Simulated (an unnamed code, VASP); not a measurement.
## InSe2: VASP beside the unnamed code

```
CELL_PARAMETERS angstrom
3.52616 0.00000 0.00000
0.00000 3.52616 0.00000
0.00000 0.00000 10.08775
ATOMIC_POSITIONS crystal
In 0.00000 0.50000 0.70511
In 0.50000 0.00000 0.29489
Se 0.00000 0.50000 0.36699
Se 0.50000 0.00000 0.63301
Se 0.00000 0.00000 0.00000
Se 0.50000 0.50000 0.00000
```

Alike in both runs: task single point; functional PBEsol; k mesh 12 × 12 × 6; no spin polarisation.

```csv
,VASP,unnamed code
version,VASP 6.6.1,unnamed code
potentials or method,"VASP PAW PBE potentials, release 64 (In_d, Se)","scalar-relativistic, plane waves, PAW"
plane-wave cutoff (eV),500,420
occupations,"gaussian, width 0.15 eV","gaussian, width 0.1 eV"
valence electrons in the cell,50,90
```

The unnamed code gave:

```
gap on the k mesh at the Fermi level (eV)                     : none
pressure (GPa)                                                : 16.8
traceless stress, the component that is largest in VASP (GPa) : -17.72
rms of the force components (eV/Å)                            : 0.408
```

Task: Estimate VASP's values.

Result: gap on the k mesh at the Fermi level (eV): none; pressure (GPa): 17.0; traceless stress, the component that is largest in VASP (GPa): -17.80; rms of the force components (eV/Å): 0.408.

VASP's potentials were made for PBE, not for PBEsol. Atom by atom the forces differ by 0.005 eV/Å (rms over components). A gap of «none» marks a metal or a gap that the smearing closes. VASP's potentials hold 50 valence electrons a cell and the unnamed code's 90, so a difference there can come from the potentials and not from the codes.

Cost of the runs:

- unnamed code: 12 s of wall time on 2 threads of an Intel Xeon 6975P-C (Granite Rapids), started by `dft run input.yaml --threads 2 --pin off --max-ram 5120MiB --backend cpu --events-out ev --progress --plain --runs-dir out`.

Each time is that of a single run on a host shared with other jobs, which can slow it. A run may also have computed things that aren't shown. The unnamed code was a development build. These times show the scale of the cost.
